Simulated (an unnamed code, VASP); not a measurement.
## One calculation of ZnS, two programs

```
Zn S
1.0
     0.00000    2.64838    2.64838
     2.64838    0.00000    2.64838
     2.64838    2.64838    0.00000
Zn S
1 1
Direct
  0.00000 0.00000 0.00000
  0.75000 0.75000 0.75000
```

Alike in both runs: functional LDA; k mesh 10 × 10 × 10; occupations gaussian, width 0.02 eV; no spin polarisation.

The unnamed code relaxed the structure, and its values are those at the end. VASP's run is a single point on that final structure, the one shown.

```csv
,VASP,unnamed code
version,VASP 6.6.1,unnamed code
potentials or method,"VASP PAW LDA potentials, release 64 (Zn, S), cutoff 520 eV","scalar-relativistic, plane waves, PAW"
valence electrons in the cell,18,18
```

|  | VASP | unnamed code | unnamed code less VASP |
| --- | --- | --- | --- |
| gap on the k mesh at the Fermi level (eV) | 2.16 | 2.12 | -0.041 |
| least direct gap on the mesh (eV) | 2.16 | 2.12 | -0.041 |
| pressure (GPa) | 0.2 | 0.0 | -0.24 |

LDA's correlation is that of Perdew and Zunger in VASP and of Perdew and Wang (1992) in the unnamed code.

Time and hardware:

- unnamed code: 12 s of wall time on 2 threads of an Intel Xeon Platinum 8488C (Sapphire Rapids), started by `dft run input.yaml --threads 2 --pin off --max-ram 6144MiB --backend cpu --events-out ev --progress --plain --runs-dir out`.

Each run was timed once on a host shared with other jobs, which can slow it. The unnamed code's time covers its whole relaxation, of 5 steps. The unnamed code was a development build. These times show the scale of the cost.
